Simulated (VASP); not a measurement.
# AsP in VASP: notebook

The runs below take AsP through single point, with PBE+D3(BJ).

Program: VASP 6.6.1. These are calculated values, not measurements. Logs are shortened: lines on timing, memory, paths and dates and some standing lists are left out, and cuts for length are marked.

**1. The cell of the first run**

The cell holds a slab with vacuum, 2 atoms: a = 3.257 Å, b = 3.257 Å, c = 28.000 Å, α = 90.00°, β = 90.00°, γ = 120.00°.

**2. Single point, PBE+D3(BJ)**

INCAR reads:

```
SYSTEM = AsP
ALGO = Normal ; DIPOL = 0.5 0.5 0.500
EDIFF = 1E-6 ; ENCUT = 400
GGA = PE ; GGA_COMPAT = .FALSE.
IDIPOL = 3 ; ISIF = 2
ISMEAR = 0 ; IVDW = 12
LASPH = .TRUE. ; LCHARG = .FALSE.
LDIPOL = .TRUE. ; LREAL = .FALSE.
LWAVE = .FALSE. ; NBANDS = 12
NELM = 120 ; NELMDL = -8
PREC = Accurate ; SIGMA = 0.02
```

KPOINTS reads:

```
k-points
0
G
  9 9 1
  0 0 0
```

POSCAR reads:

```
AsP
1.0
    3.2570000000      0.0000000000      0.0000000000
   -1.6285000000      2.8206447401      0.0000000000
    0.0000000000      0.0000000000     28.0000000000
P As
1 1
Direct
    0.3333333333      0.6666666667      0.5000000000
    0.6666666667      0.3333333333      0.5000000000
```

Potentials or basis: VASP PAW PBE potentials, release 64 (P, As).

The run is started by

```console
$ cat potpaw_PBE.64/P/POTCAR potpaw_PBE.64/As/POTCAR > POTCAR
$ mpirun -np 1 vasp_std > vasp.out
```

OUTCAR:

```text
SYSTEM = AsP
   EDIFF = 1E-6
   ENCUT = 400
   GGA = PE
   ISIF = 2
   ISMEAR = 0
   IVDW = 12
   LASPH = .TRUE.
   LREAL = .FALSE.
   NELM = 120
   NELMDL = -8
   PREC = Accurate
 IVDW          = 12

 ion  position               nearest neighbor table
   1  0.333  0.667  0.500-   2 1.88   2 1.88   2 1.88
   2  0.667  0.333  0.500-   1 1.88   1 1.88   1 1.88

  LATTYP: Found a hexagonal cell.
 ALAT       =     3.2570000000
 C/A-ratio  =     8.5968682837

  Lattice vectors:

 A1 = (   3.2570000000,   0.0000000000,   0.0000000000)
 A2 = (  -1.6285000000,   2.8206447401,   0.0000000000)
 A3 = (   0.0000000000,   0.0000000000,  28.0000000000)

Analysis of symmetry for initial positions (statically):
=====================================================================
 Subroutine PRICEL returns:
 Original cell was already a primitive cell.

 Routine SETGRP: Setting up the symmetry group for a
 hexagonal supercell.

 Subroutine GETGRP returns: Found 12 space group operations
 (whereof 12 operations were pure point group operations)
 out of a pool of 24 trial point group operations.

The static configuration has the point symmetry D_3h.

Analysis of symmetry for dynamics (positions and initial velocities):
=====================================================================
 Subroutine PRICEL returns:
 Original cell was already a primitive cell.

 Routine SETGRP: Setting up the symmetry group for a
 hexagonal supercell.

 Subroutine GETGRP returns: Found 12 space group operations
 (whereof 12 operations were pure point group operations)
 out of a pool of 24 trial point group operations.

The dynamic configuration has the point symmetry D_3h.

 Subroutine INISYM returns: Found 12 space group operations
 (whereof 12 operations are pure point group operations),
 and found     1 'primitive' translations

----------------------------------------------------------------------------------------

                                     Primitive cell

  volume of cell :     257.2315

  direct lattice vectors                    reciprocal lattice vectors
     3.257000000  0.000000000  0.000000000     0.307031010  0.177264436  0.000000000
    -1.628500000  2.820644740  0.000000000     0.000000000  0.354528873  0.000000000
     0.000000000  0.000000000 28.000000000     0.000000000  0.000000000  0.035714286

  length of vectors
     3.257000000  3.257000000 28.000000000     0.354528873  0.354528873  0.035714286

  position of ions in fractional coordinates (direct lattice)
     0.333333333  0.666666667  0.500000000
     0.666666667  0.333333333  0.500000000

  ion indices of the primitive-cell ions
   primitive index   ion index
                 1           1
                 2           2

----------------------------------------------------------------------------------------

 KPOINTS: k-points

Automatic generation of k-mesh.
 Grid dimensions read from file:
 generate k-points for:    9    9    1

 Generating k-lattice:

  Cartesian coordinates                     Fractional coordinates (reciprocal lattice)
     0.034114557  0.019696048  0.000000000     0.111111111  0.000000000  0.000000000
     0.000000000  0.039392097  0.000000000     0.000000000  0.111111111  0.000000000
     0.000000000  0.000000000  0.035714286     0.000000000  0.000000000  1.000000000

  Length of vectors
     0.039392097  0.039392097  0.035714286

  Shift w.r.t. Gamma in fractional coordinates (k-lattice)
     0.000000000  0.000000000  0.000000000

 Subroutine IBZKPT returns following result:
 ===========================================

 Found     12 irreducible k-points:

 Following reciprocal coordinates:
            Coordinates               Weight
  0.000000  0.000000  0.000000      1.000000
  0.111111  0.000000  0.000000      6.000000
  0.222222  0.000000  0.000000      6.000000
  0.333333  0.000000  0.000000      6.000000
  0.444444  0.000000  0.000000      6.000000
  0.111111  0.111111  0.000000      6.000000
  0.222222  0.111111  0.000000     12.000000
  0.333333  0.111111  0.000000     12.000000
  0.444444  0.111111  0.000000      6.000000
  0.222222  0.222222  0.000000      6.000000
  0.333333  0.222222  0.000000     12.000000
  0.333333  0.333333  0.000000      2.000000
   k-points           NKPTS =     12   k-points in BZ     NKDIM =     12   number of bands    NBANDS=     12
   number of dos      NEDOS =    301   number of ions     NIONS =      2
   total plane-waves  NPLWV = 110592
   dimension x,y,z NGX =    24 NGY =   24 NGZ =  192
   dimension x,y,z NGXF=    48 NGYF=   48 NGZF=  384
   ions per type =               1   1
   NGX,Y,Z   is equivalent  to a cutoff of  12.25, 12.25, 11.40 a.u.
   NGXF,Y,Z  is equivalent  to a cutoff of  24.50, 24.50, 22.80 a.u.
 SYSTEM =  AsP
   PREC   = accura    normal or accurate (medium, high low for compatibility)
   ISTART =      0    job   : 0-new  1-cont  2-samecut
   ICHARG =      2    charge: 1-file 2-atom 10-const
   ISPIN  =      1    spin polarized calculation?
   LNONCOLLINEAR =      F non collinear calculations
   LSORBIT =      F    spin-orbit coupling
   LASPH  =      T    aspherical Exc in radial PAW
   ENCUT  =  400.0 eV  29.40 Ry    5.42 a.u.   5.31  5.31 45.66*2*pi/ulx,y,z
   NELM   =    120;   NELMIN=  2; NELMDL= -8     # of ELM steps
   EDIFF  = 0.1E-05   stopping-criterion for ELM
   LREAL  =      F    real-space projection
   EDIFFG = 0.1E-04   stopping-criterion for IOM
   NSW    =      0    number of steps for IOM
   IBRION =     -1    ionic relax: 0-MD 1-quasi-New 2-CG
   NFREE  =      0    steps in history (QN), initial steepest desc. (CG)
   ISIF   =      2    stress and relaxation
   ISYM   =      2    0-nonsym 1-usesym 2-fastsym
   POTIM  = 0.5000    time-step for ionic-motion
   TEBEG  =    0.0;   TEEND  =   0.0 temperature during run
   PSTRESS=    0.0 pullay stress
   NELECT =      10.0000    total number of electrons
   NUPDOWN=      -1.0000    fix difference up-down
   EMIN   =  10.00;   EMAX   =-10.00  energy-range for DOS
   EFERMI =   0.00;   METHOD = LEGACY
   ISMEAR =     0;   SIGMA  =   0.02  broadening in eV -4-tet -1-fermi 0-gaus
   EFERMI_NEDOS =   21; number of points for ismear=-14 and -15
   IALGO  =     38    algorithm
   IMIX   =      4    mixing-type and parameters
     AMIX     =   0.40;   BMIX     =  1.00
     AMIX_MAG =   1.60;   BMIX_MAG =  1.00
  volume/ion in A,a.u.               =     128.62       867.94
  Fermi-wavevector in a.u.,A,eV,Ry     =   0.554583  1.048010  4.184643  0.307563
  Thomas-Fermi vector in A             =   1.587952
   LORBIT       =      0    0 simple, 1 ext, 2 COOP (PROOUT), +10 PAW based schemes
   GGA     = PE    functional components
   LHFCALC =     F    Hartree Fock is set to
   AEXX    =    0.0000 exact exchange contribution
   IVDW    =    12    specifies the selected vdW correction
   LEPSILON=     F    determine dielectric tensor
   LRPA    =     F    only Hartree local field effects (RPA)
 non-spin polarized calculation
 Gauss-broadening in eV      SIGMA  =   0.02
  energy-cutoff  :      400.00
  volume of cell :      257.23
 maximum number of plane-waves:      4705
 NGX is ok and might be reduce to    24
   NGX = 11   NGY = 11   NGZ = 91

 number of electron      10.0000000 magnetization

 number of electron       9.9999997 magnetization

 dipolmoment           0.000000      0.000000      0.000000 electrons x Angstroem

 Free energy of the ion-electron system (eV)
  ---------------------------------------------------
  ext. energy  EPLUGINS =         0.00000000
  ---------------------------------------------------
  free energy    TOTEN  =        -2.66861418 eV

  energy without entropy =       -2.66808739  energy(sigma->0) =       -2.66835079

 E-fermi :  -1.4873     XC(G=0):  -1.7125

 val. band max:       -1.9430699891   @ k =   0.3333   0.1111   0.0000
 cond. band min:      -1.4735750049   @ k =   0.3333   0.0000   0.0000
 fundamental gap:      0.4694949843
 Fermi energy:        -1.4872893321

 k-point     1 :       0.0000    0.0000    0.0000
  band No.  band energies     occupation
      1     -21.1152      2.00000
      2      -9.4456      2.00000
      3      -7.2569      2.00000
      4      -7.2569      2.00000
      5      -1.0021      0.00000
      6      -1.0021      0.00000
      7      -0.6812      0.00000
      8      -0.3506      0.00000
      9       1.1963      0.00000
     10       1.5006      0.00000
     11       1.8820      0.00000
     12       2.0639      0.00000

 k-point     2 :       0.1111    0.0000    0.0000
  band No.  band energies     occupation
      1     -20.9061      2.00000
      2      -9.2343      2.00000
      3      -8.5209      2.00000
      4      -7.6549      2.00000
      5      -1.3938      0.00000
      6      -0.2021      0.00000
      7      -0.1807      0.00000
      8       0.6338      0.00000
      9       1.4218      0.00000
     10       1.7340      0.00000
     11       2.1115      0.00000
     12       2.2968      0.00000

 k-point     3 :       0.2222    0.0000    0.0000
  band No.  band energies     occupation
      1     -20.2853      2.00000
      2     -10.8996      2.00000
      3      -8.6098      2.00000
      4      -8.4302      2.00000
      5      -2.2292      2.00000
      6       0.4959      0.00000
      7       0.8754      0.00000
      8       1.7724      0.00000
      9       2.1358      0.00000
     10       2.4329      0.00000
     11       2.8155      0.00000
     12       2.9730      0.00000

 k-point     4 :       0.3333    0.0000    0.0000
  band No.  band energies     occupation
      1     -19.2844      2.00000
      2     -13.2880      2.00000
      3      -9.0979      2.00000
      4      -7.6150      2.00000
      5      -2.9305      2.00000
      6      -1.4736      0.33217
      7       1.5959      0.00000
      8       3.2589      0.00000
      9       3.5987      0.00000
     10       3.9685      0.00000
     11       4.1425      0.00000
     12       4.4041      0.00000

 k-point     5 :       0.4444    0.0000    0.0000
  band No.  band energies     occupation
      1     -18.0862      2.00000
      2     -15.2201      2.00000
      3      -9.4628      2.00000
      4      -6.4694      2.00000
      5      -3.3317      2.00000
      6      -3.3067      2.00000
      7       3.0590      0.00000
      8       4.7592      0.00000
      9       4.9279      0.00000
     10       5.2368      0.00000
     11       5.2646      0.00000
     12       5.5325      0.00000

 k-point     6 :       0.1111    0.1111    0.0000
  band No.  band energies     occupation
      1     -20.4909      2.00000
      2     -10.0932      2.00000
      3      -8.8159      2.00000
      4      -8.4974      2.00000
      5      -0.9451      0.00000
      6      -0.3097      0.00000
      7       0.2845      0.00000
      8       1.5798      0.00000
      9       1.9357      0.00000
     10       2.2000      0.00000
     11       2.5841      0.00000
     12       2.7530      0.00000

 k-point     7 :       0.2222    0.1111    0.0000
  band No.  band energies     occupation
      1     -19.6757      2.00000
      2     -12.2266      2.00000
      3      -9.5078      2.00000
      4      -8.0004      2.00000
      5      -1.4386      0.00058
      6      -0.5127      0.00000
      7       1.1489      0.00000
      8       1.5971      0.00000
      9       2.7694      0.00000
     10       3.1329      0.00000
     11       3.4866      0.00000
     12       3.6849      0.00000

 k-point     8 :       0.3333    0.1111    0.0000
  band No.  band energies     occupation
      1     -18.5276      2.00000
      2     -14.3354      2.00000
      3     -10.1501      2.00000
      4      -6.8727      2.00000
      5      -2.5567      2.00000
      6      -1.9431      2.00000
      7       2.4481      0.00000
      8       3.3340      0.00000
      9       4.1488      0.00000
     10       4.3604      0.00000
     11       4.5320      0.00000
     12       4.9420      0.00000

 k-point     9 :       0.4444    0.1111    0.0000
  band No.  band energies     occupation
      1     -17.6212      2.00000
      2     -15.5835      2.00000
      3     -10.3663      2.00000
      4      -6.0314      2.00000
      5      -3.7217      2.00000
      6      -2.1220      2.00000
      7       3.1560      0.00000
      8       3.7425      0.00000
      9       4.4567      0.00000
     10       6.0183      0.00000
     11       6.1901      0.00000
     12       6.3875      0.00000

 k-point    10 :       0.2222    0.2222    0.0000
  band No.  band energies     occupation
      1     -18.6927      2.00000
      2     -13.7047      2.00000
      3     -10.9055      2.00000
      4      -7.0252      2.00000
      5      -2.0744      2.00000
      6       0.4775      0.00000
      7       1.3590      0.00000
      8       2.2528      0.00000
      9       2.4686      0.00000
     10       4.0991      0.00000
     11       4.2980      0.00000
     12       4.7083      0.00000

 k-point    11 :       0.3333    0.2222    0.0000
  band No.  band energies     occupation
      1     -17.4864      2.00000
      2     -15.2385      2.00000
      3     -11.6480      2.00000
      4      -5.8487      2.00000
      5      -3.5889      2.00000
      6       0.5134      0.00000
      7       1.6643      0.00000
      8       3.5168      0.00000
      9       3.7381      0.00000
     10       5.6669      0.00000
     11       5.9162      0.00000
     12       6.1840      0.00000

 k-point    12 :       0.3333    0.3333    0.0000
  band No.  band energies     occupation
      1     -16.5640      2.00000
      2     -16.0047      2.00000
      3     -12.3157      2.00000
      4      -4.7787      2.00000
      5      -4.6011      2.00000
      6       1.0073      0.00000
      7       2.9586      0.00000
      8       3.2403      0.00000
      9       3.8979      0.00000
     10       5.8887      0.00000
     11       6.4868      0.00000
     12       6.7198      0.00000

------------------------ aborting loop because EDIFF is reached ----------------------------------------

 vacuum level on the upper side and lower side of the slab       (xc-potential included)        -0.007        -0.007

 Edisp (eV)   -0.49023

 E8    (eV) :    -0.2116

  FORCE on cell =-STRESS in cart. coord.  units (eV):
  Direction    XX          YY          ZZ          XY          YZ          ZX
  --------------------------------------------------------------------------------------
  -------------------------------------------------------------------------------------
  Total      31.11100    31.11100    -0.00947     0.00000     0.00000     0.00000
  in kB     193.77617   193.77617    -0.05901     0.00000     0.00000     0.00000
  external pressure =      129.16 kB  Pullay stress =        0.00 kB

 VOLUME and BASIS-vectors are now :
 -----------------------------------------------------------------------------
  energy-cutoff  :      400.00
  volume of cell :      257.23
      direct lattice vectors                 reciprocal lattice vectors
     3.257000000  0.000000000  0.000000000     0.307031010  0.177264436  0.000000000
    -1.628500000  2.820644740  0.000000000     0.000000000  0.354528873  0.000000000
     0.000000000  0.000000000 28.000000000     0.000000000  0.000000000  0.035714286

 POSITION                                       TOTAL-FORCE (eV/Angst)
 -----------------------------------------------------------------------------------
     -0.00000      1.88043     14.00000         0.000000      0.000000      0.000000
      1.62850      0.94021     14.00000        -0.000000      0.000000      0.000000
 -----------------------------------------------------------------------------------
    total drift:                                0.000000     -0.000000      0.000000

  FREE ENERGIE OF THE ION-ELECTRON SYSTEM (eV)
  ---------------------------------------------------
  free  energy   TOTEN  =        -3.1588474688 eV

  energy  without entropy=       -3.1583206796  energy(sigma->0) =       -3.15858407

 vacuum level on the upper side and lower side of the slab         1.504         1.504
```

Run time: 1.7 min. Hardware: 1 thread of Intel Xeon 8259CL, shared host; peak memory 0.31 GiB.

Results:

* Free energy: -3.1588 eV
* Band gap on the k mesh: zero (bands 5 and 6 overlap by 2.36 eV)
* Dispersion energy per atom: -0.245 eV

**3. Single point, PBE+D3(BJ)**

This run uses another cell than the first one.

INCAR reads:

```
ALGO     = Normal         # electronic algorithm
DIPOL    = 0.5 0.5 0.500
EDIFF    = 1E-6           # SCF threshold, eV
ENCUT    = 400            # plane-wave cutoff, eV
GGA      = PE             # functional
GGA_COMPAT= False        
IDIPOL   = 3            
ISIF     = 2              # what is computed and relaxed
ISMEAR   = 0              # smearing method
IVDW     = 12             # dispersion correction
LASPH    = True           # aspherical terms in the spheres
LCHARG   = True           # write CHGCAR
LDIPOL   = True         
LELF     = True           # ELF
LREAL    = False          # projectors in reciprocal space
LVACPOTAV= True         
LVHAR    = True         
LWAVE    = False          # write WAVECAR
NBANDS   = 12             # bands
NELM     = 120            # most SCF steps
NELMDL   = -8           
PREC     = Accurate       # precision mode
SIGMA    = 0.02           # smearing width, eV
```

KPOINTS reads:

```
k-points
0
Gamma
  9 9 1
```

POSCAR reads:

```
AsP
1.0
    3.3450000000      0.0000000000      0.0000000000
   -1.6725000000      2.8968549756      0.0000000000
    0.0000000000      0.0000000000     28.0000000000
P As
1 1
Direct
    0.3333333333      0.6666666667      0.5000000000
    0.6666666667      0.3333333333      0.5000000000
```

Potentials or basis: VASP PAW PBE potentials, release 64 (P, As).

The run is started by

```console
$ cat potpaw_PBE.64/P/POTCAR potpaw_PBE.64/As/POTCAR > POTCAR
$ mpirun -np 1 vasp_std > vasp.out
```

Run time: 1.8 min. Hardware: 1 thread of Intel Xeon 8259CL, shared host; peak memory 0.32 GiB.

It converged, with:

```
Free energy                : -4.6325 eV
Band gap on the k mesh     : zero (bands 5 and 6 overlap by 2.20 eV)
Dispersion energy per atom : -0.232 eV
```

Levels at points of the mesh, in eV from the Fermi level:
```csv
k point,band 2,band 3,band 4,band 5,band 6,band 7,band 8,band 9
"(0.00, 0.00, 0.00)",-7.33,-5.61,-5.61,-0.01,0.60,0.60,1.50,3.03
```
